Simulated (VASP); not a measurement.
# Rh (Im-3m) in VASP: further runs, part 2 of 2

VASP 6.6.1. Earlier steps stand in the parts before.

**3. Single point, PBEsol (Zr replaced by Rh, lengths x 0.887, strained)**

The input, INCAR:

```
ALGO = Normal
EDIFF = 1E-6
ENCUT = 500
GGA = PS
GGA_COMPAT = False
ISIF = 2
ISMEAR = 0
LASPH = True
LCHARG = False
LREAL = False
LWAVE = False
NBANDS = 14
NELM = 120
PREC = Accurate
SIGMA = 0.1
```

The input, KPOINTS:

```
k-points
0
Gamma
  18 18 18
```

The input, POSCAR:

```
Rh
1.0
   -1.5503774062      1.5503774062      1.5503774062
    1.5503774062     -1.5503774062      1.5503774062
    1.5503774062      1.5503774062     -1.5503774062
Rh
1
Direct
    0.0000000000      0.0000000000      0.0000000000
```

Potentials or basis: VASP PAW PBE potentials, release 64 (Rh_pv).

Started as:

```console
cat potpaw_PBE.64/Rh_pv/POTCAR > POTCAR
mpirun -np 1 vasp_std > vasp.out
```

OUTCAR:

```text
EDIFF = 1E-6
   ENCUT = 500
   GGA = PS
   ISIF = 2
   ISMEAR = 0
   LASPH = True
   LREAL = False
   NELM = 120
   PREC = Accurate

 ion  position               nearest neighbor table
   1  0.000  0.000  0.000-

  LATTYP: Found a body centered cubic cell.
 ALAT       =     3.1007548124

  Lattice vectors:

 A1 = (  -1.5503774062,   1.5503774062,   1.5503774062)
 A2 = (   1.5503774062,  -1.5503774062,   1.5503774062)
 A3 = (   1.5503774062,   1.5503774062,  -1.5503774062)

Analysis of symmetry for initial positions (statically):
=====================================================================
 Subroutine PRICEL returns:
 Original cell was already a primitive cell.

 Routine SETGRP: Setting up the symmetry group for a
 body centered cubic supercell.

 Subroutine GETGRP returns: Found 48 space group operations
 (whereof 48 operations were pure point group operations)
 out of a pool of 48 trial point group operations.

The static configuration has the point symmetry O_h .

Analysis of symmetry for dynamics (positions and initial velocities):
=====================================================================
 Subroutine PRICEL returns:
 Original cell was already a primitive cell.

 Routine SETGRP: Setting up the symmetry group for a
 body centered cubic supercell.

 Subroutine GETGRP returns: Found 48 space group operations
 (whereof 48 operations were pure point group operations)
 out of a pool of 48 trial point group operations.

The dynamic configuration has the point symmetry O_h .

 Subroutine INISYM returns: Found 48 space group operations
 (whereof 48 operations are pure point group operations),
 and found     1 'primitive' translations

----------------------------------------------------------------------------------------

                                     Primitive cell

  volume of cell :      14.9064

  direct lattice vectors                    reciprocal lattice vectors
    -1.550377406  1.550377406  1.550377406     0.000000000  0.322502120  0.322502120
     1.550377406 -1.550377406  1.550377406     0.322502120  0.000000000  0.322502120
     1.550377406  1.550377406 -1.550377406     0.322502120  0.322502120  0.000000000

  length of vectors
     2.685332438  2.685332438  2.685332438     0.456086872  0.456086872  0.456086872

  position of ions in fractional coordinates (direct lattice)
     0.000000000  0.000000000  0.000000000

  ion indices of the primitive-cell ions
   primitive index   ion index
                 1           1

----------------------------------------------------------------------------------------

 KPOINTS: k-points

Automatic generation of k-mesh.
 Grid dimensions read from file:
 generate k-points for:   18   18   18

 Generating k-lattice:

  Cartesian coordinates                     Fractional coordinates (reciprocal lattice)
     0.000000000  0.017916784  0.017916784     0.055555556  0.000000000  0.000000000
     0.017916784  0.000000000  0.017916784     0.000000000  0.055555556  0.000000000
     0.017916784  0.017916784  0.000000000     0.000000000  0.000000000  0.055555556

  Length of vectors
     0.025338160  0.025338160  0.025338160

  Shift w.r.t. Gamma in fractional coordinates (k-lattice)
     0.000000000  0.000000000  0.000000000

 Subroutine IBZKPT returns following result:
 ===========================================

 Found    195 irreducible k-points:

 Following reciprocal coordinates:
            Coordinates               Weight
  0.000000  0.000000  0.000000      1.000000
  0.055556  0.000000  0.000000     12.000000
  0.111111  0.000000  0.000000     12.000000
  0.166667  0.000000  0.000000     12.000000
  0.222222  0.000000  0.000000     12.000000
  0.277778  0.000000  0.000000     12.000000
[... 16 lines left out ...]
  0.333333  0.111111  0.000000     48.000000
  0.388889  0.111111  0.000000     48.000000
 [... further k-points ...]
   k-points           NKPTS =    195   k-points in BZ     NKDIM =    195   number of bands    NBANDS=     14
   number of dos      NEDOS =    301   number of ions     NIONS =      1
   total plane-waves  NPLWV =   8000
   dimension x,y,z NGX =    20 NGY =   20 NGZ =   20
   dimension x,y,z NGXF=    40 NGYF=   40 NGZF=   40
   ions per type =               1
   NGX,Y,Z   is equivalent  to a cutoff of  12.38, 12.38, 12.38 a.u.
   NGXF,Y,Z  is equivalent  to a cutoff of  24.76, 24.76, 24.76 a.u.
 SYSTEM =  unknown system
   PREC   = accura    normal or accurate (medium, high low for compatibility)
   ISTART =      0    job   : 0-new  1-cont  2-samecut
   ICHARG =      2    charge: 1-file 2-atom 10-const
   ISPIN  =      1    spin polarized calculation?
   LNONCOLLINEAR =      F non collinear calculations
   LSORBIT =      F    spin-orbit coupling
   LASPH  =      T    aspherical Exc in radial PAW
   ENCUT  =  500.0 eV  36.75 Ry    6.06 a.u.   4.90  4.90  4.90*2*pi/ulx,y,z
   NELM   =    120;   NELMIN=  2; NELMDL= -5     # of ELM steps
   EDIFF  = 0.1E-05   stopping-criterion for ELM
   LREAL  =      F    real-space projection
   EDIFFG = 0.1E-04   stopping-criterion for IOM
   NSW    =      0    number of steps for IOM
   IBRION =     -1    ionic relax: 0-MD 1-quasi-New 2-CG
   NFREE  =      0    steps in history (QN), initial steepest desc. (CG)
   ISIF   =      2    stress and relaxation
   ISYM   =      2    0-nonsym 1-usesym 2-fastsym
   POTIM  = 0.5000    time-step for ionic-motion
   TEBEG  =    0.0;   TEEND  =   0.0 temperature during run
   PSTRESS=    0.0 pullay stress
   NELECT =      15.0000    total number of electrons
   NUPDOWN=      -1.0000    fix difference up-down
   EMIN   =  10.00;   EMAX   =-10.00  energy-range for DOS
   EFERMI =   0.00;   METHOD = LEGACY
   ISMEAR =     0;   SIGMA  =   0.10  broadening in eV -4-tet -1-fermi 0-gaus
   EFERMI_NEDOS =   21; number of points for ismear=-14 and -15
   IALGO  =     38    algorithm
   IMIX   =      4    mixing-type and parameters
     AMIX     =   0.40;   BMIX     =  1.00
     AMIX_MAG =   1.60;   BMIX_MAG =  1.00
  volume/ion in A,a.u.               =      14.91       100.59
  Fermi-wavevector in a.u.,A,eV,Ry     =   1.640519  3.100131 36.617376  2.691301
  Thomas-Fermi vector in A             =   2.731143
   LORBIT       =      0    0 simple, 1 ext, 2 COOP (PROOUT), +10 PAW based schemes
   GGA     = PS    functional components
   LHFCALC =     F    Hartree Fock is set to
   AEXX    =    0.0000 exact exchange contribution
   IVDW    =     0    specifies the selected vdW correction
   LEPSILON=     F    determine dielectric tensor
   LRPA    =     F    only Hartree local field effects (RPA)
 non-spin polarized calculation
 Gauss-broadening in eV      SIGMA  =   0.10
  energy-cutoff  :      500.00
  volume of cell :       14.91
 maximum number of plane-waves:       394
   NGX =  9   NGY =  9   NGZ =  9

 number of electron      15.0000009 magnetization

 Free energy of the ion-electron system (eV)
  ---------------------------------------------------
  ext. energy  EPLUGINS =         0.00000000
  ---------------------------------------------------
  free energy    TOTEN  =        -7.69892613 eV

  energy without entropy =       -7.68385935  energy(sigma->0) =       -7.69139274

 E-fermi :  10.1860     XC(G=0): -13.6871

 val. band max:       10.1833773034   @ k =   0.2778   0.2222   0.0556
 cond. band min:      10.1873278593   @ k =  -0.2222   0.3889   0.0556
 fundamental gap:      0.0039505559
 Fermi energy:        10.1860152240

 k-point     1 :       0.0000    0.0000    0.0000
  band No.  band energies     occupation
      1     -35.7144      2.00000
      2     -35.7144      2.00000
      3     -35.7144      2.00000
      4       2.8739      2.00000
      5       7.5331      2.00000
      6       7.5331      2.00000
      7       7.5331      2.00000
      8       9.7942      2.00000
      9       9.7942      2.00000
     10      28.4925      0.00000
     11      28.4925      0.00000
     12      28.4925      0.00000
     13      31.2201      0.00000
     14      37.7701      0.00000
[... 375 lines left out ...]
 k-point    24 :       0.3889    0.1111    0.0000
  band No.  band energies     occupation
      1     -36.2469      2.00000
      2     -35.9207      2.00000
      3     -35.7390      2.00000
      4       5.1410      2.00000
      5       6.2795      2.00000
      6       9.1071      2.00000
      7       9.6724      2.00000
      8      10.5408      0.00000
      9      13.0765      0.00000
     10      19.4300      0.00000
     11      24.5464      0.00000
     12      27.1840      0.00000
     13      31.2219      0.00000
     14      34.2012      0.00000

 [... further k-points ...]

------------------------ aborting loop because EDIFF is reached ----------------------------------------

  FORCE on cell =-STRESS in cart. coord.  units (eV):
  Direction    XX          YY          ZZ          XY          YZ          ZX
  --------------------------------------------------------------------------------------
  -------------------------------------------------------------------------------------
  Total       -1.4749711     -1.4749711     -1.4749711     -0.0000000      0.0000000     -0.0000000
  in kB     -158.5337811   -158.5337811   -158.5337811     -0.0000000      0.0000000     -0.0000000
  external PRESSURE =    -158.5337811 kB  Pullay stress =       0.0000000 kB

 VOLUME and BASIS-vectors are now :
 -----------------------------------------------------------------------------
  energy-cutoff  :      500.00
  volume of cell :       14.91
      direct lattice vectors                 reciprocal lattice vectors
    -1.550377406  1.550377406  1.550377406     0.000000000  0.322502120  0.322502120
     1.550377406 -1.550377406  1.550377406     0.322502120  0.000000000  0.322502120
     1.550377406  1.550377406 -1.550377406     0.322502120  0.322502120  0.000000000

 POSITION                                       TOTAL-FORCE (eV/Angst)
 -----------------------------------------------------------------------------------
      0.00000      0.00000      0.00000         0.000000      0.000000     -0.000000
 -----------------------------------------------------------------------------------
    total drift:                                0.000000     -0.000000      0.000000

  FREE ENERGIE OF THE ION-ELECTRON SYSTEM (eV)
  ---------------------------------------------------
  free  energy   TOTEN  =        -7.6989261330 eV

  energy  without entropy=       -7.6838593539  energy(sigma->0) =       -7.69139274
```

OSZICAR:

```text
N       E                     dE             d eps       ncg     rms          rms(c)
DAV:   1     0.116615660449E+03    0.11662E+03   -0.85667E+03  5500   0.109E+03
DAV:   2    -0.667575102742E+01   -0.12329E+03   -0.11793E+03  6006   0.331E+02
DAV:   3    -0.823188167369E+01   -0.15561E+01   -0.15521E+01  6606   0.408E+01
DAV:   4    -0.823826435600E+01   -0.63827E-02   -0.63820E-02  6468   0.268E+00
DAV:   5    -0.823832653733E+01   -0.62181E-04   -0.62176E-04  6638   0.236E-01    0.930E+00
DAV:   6    -0.771482680324E+01    0.52350E+00   -0.10176E+00  6210   0.130E+01    0.302E+00
DAV:   7    -0.770261311726E+01    0.12214E-01   -0.20201E-02  6630   0.129E+00    0.155E+00
DAV:   8    -0.769898721755E+01    0.36259E-02   -0.32088E-03  6042   0.747E-01    0.104E-01
DAV:   9    -0.769892248119E+01    0.64736E-04   -0.95863E-05  6504   0.134E-01    0.211E-02
DAV:  10    -0.769892635825E+01   -0.38771E-05   -0.23989E-06  6034   0.180E-02    0.233E-03
DAV:  11    -0.769892613297E+01    0.22528E-06   -0.70798E-08  3240   0.315E-03
   1 F= -.76989261E+01 E0= -.76913927E+01  d E =-.150668E-01
```

Wall time 51 s (1 thread of Intel Xeon 8259CL, shared host); peak memory 0.15 GiB.

What came out:

* Free energy: -7.6989 eV
* Pressure: -15.9 GPa
* Band gap on the k mesh: zero (an odd number of electrons rules out a gap without spin polarisation)

Caveat: the cell differs from its parent crystal (Zr replaced by Rh, lengths x 0.887, strained); the cell stands under tension; the PAW data sets were made with another functional, which shifts forces and pressure a little.

The gap in the log of VASP goes by the Fermi energy; the results here count the filled bands.